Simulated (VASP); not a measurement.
W3N: single point with PBEsol

The system is W3N, a slab with vacuum.

```
W N
1.0
     2.82701    0.00000    0.00000
    -1.41350    2.44826    0.00000
     0.00000    0.00000   21.64940
W N
3 1
Direct
  0.66667 0.33333 0.18476
  0.33333 0.66667 0.29215
  0.00000 0.00000 0.39952
  0.00000 0.00000 0.51454
```

```yaml
Program: VASP 6.6.1
Task: single point
Functional: PBEsol
Potentials_or_basis: VASP PAW PBE potentials, release 64 (W_sv, N)
Cutoff: 520 eV
k_mesh: 12 × 12 × 1
Occupations: gaussian, width 0.1 eV
Spin: collinear spin, ferromagnetic start
Starting_moments: "[0.0, 0.0, 0.0, 3.0] μB"
```

The largest force is 2.706 eV/Å and the net moment is 2.12 μB per cell. The site moments are W +0.00, +0.06, -0.05; N +1.46 μB and the valence electrons inside the program's atomic spheres are W 11.95, 12.07, 11.93; N 3.28.

Forces in eV/Å, atoms in the order of the input:
```
W    0.000  0.000 -0.052
W    0.000  0.000 -0.079
W    0.000  0.000  2.706
N    0.000  0.000 -2.575
```

Levels at points of the mesh, in eV from the Fermi level:
Spin up:
```tsv
k point	band 22	band 23	band 24	band 25	band 26	band 27
(0.00, 0.00, 0.00)	-0.28	-0.28	-0.02	-0.02	0.11	0.11
(0.50, 0.00, 0.00)	-0.68	-0.08	-0.03	1.08	1.80	2.26
```
Spin down:
```
           k point  band 18  band 19  band 20  band 21  band 22  band 23  band 24  band 25  band 26  band 27
(0.00, 0.00, 0.00)    -1.16    -0.84    -0.60    -0.60    -0.27    -0.27    -0.04    -0.04     0.31     2.39
(0.50, 0.00, 0.00)    -2.79    -1.61    -0.77    -0.58    -0.16     0.95     1.25     1.62     2.44     3.02
```

It took 19 min on 1 thread of Oxide Virtual Turin-like Processor, on a shared host, peak memory 0.41 GiB.

Caveat: the PAW data sets were made with another functional, which shifts forces and pressure a little; spin-orbit coupling is left out, which moves the levels of the heavy elements.
